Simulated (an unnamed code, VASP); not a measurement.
# Two plane-wave programs on Zr

```
Zr
1.0
     3.23200    0.00000    0.00000
    -1.61600    2.89696    0.00000
     0.00000    0.00000    5.14700
Zr
2
Direct
  0.33333 0.66667 0.25000
  0.66667 0.33333 0.75000
```

Change from the starting cell: strain +0.0350 x Voigt [0, 1, 0, 0, 0, 0], atoms carried along.

Alike in both runs: task single point; functional PBEsol; k mesh 18 × 18 × 10; occupations gaussian, width 0.15 eV; no spin polarisation.

|  | VASP | unnamed code |
| --- | --- | --- |
| version | VASP 6.6.1 | unnamed code |
| potentials or method | VASP PAW PBE potentials, release 64 (Zr_sv) | scalar-relativistic, plane waves, PAW |
| plane-wave cutoff (eV) | 520 | 420 |
| valence electrons in the cell | 24 | 24 |

|  | VASP | unnamed code | unnamed code less VASP |
| --- | --- | --- | --- |
| gap on the k mesh at the Fermi level (eV) | none | none | - |
| pressure (GPa) | -6.0 | -6.1 | -0.04 |
| traceless stress, the component that is largest in VASP (GPa) | -1.92 | -1.91 | +0.006 |
| rms of the force components (eV/Å) | 0.032 | 0.032 | +0.0001 |

VASP's potentials were made for PBE, not for PBEsol. Atom by atom the forces differ by 0.000 eV/Å (rms over components). A gap of «none» marks a metal or a gap that the smearing closes.

How long it took:

- unnamed code: 15 s of wall time on 1 thread of an Intel Xeon 6975P-C (Granite Rapids), started by `dft run input.yaml --threads 1 --pin off --max-ram 2560MiB --backend cpu --events-out ev --progress --plain --runs-dir out`.

Each time is that of a single run on a shared host, so it is rough. A time includes anything else that the run computed. The unnamed code was a development build.
